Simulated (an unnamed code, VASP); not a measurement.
## Two plane-wave programs on Fe

```
Fe
1.0
    -1.37460    1.37460    1.37460
     1.37460   -1.37460    1.37460
     1.37460    1.37460   -1.37460
Fe
1
Direct
  0.00000 0.00000 0.00000
```

Alike in both runs: functional LDA; k mesh 15 × 15 × 15; occupations fermi-dirac, width 0.05 eV; collinear spin.

The unnamed code relaxed the structure, and its values are those at the end. VASP's run is a single point on that final structure, the one shown.

```csv
,VASP,unnamed code
version,VASP 6.6.1,unnamed code
potentials or method,"VASP PAW LDA potentials, release 64 (Fe), cutoff 520 eV","plane waves (420 eV) with PAW, scalar-relativistic"
valence electrons in the cell,8,16
```

VASP gave:

| Quantity | Value |
| --- | --- |
| pressure (GPa) | -1.0 |
| net moment per atom (μB) | 1.93 |
| size of the moment on the site where the two differ most (μB) | 1.90 |

Question: Estimate the unnamed code's values.

Answer: Pressure (GPa): 0.0; net moment per atom (μB): 1.97; size of the moment on the site where the two differ most (μB): 1.97.

LDA's correlation is that of Perdew and Zunger in VASP and of Perdew and Wang (1992) in the unnamed code. Site moments also hang on the region over which each program counts them. VASP's potentials hold 8 valence electrons a cell and the unnamed code's 16, so a difference there can come from the potentials and not from the codes.
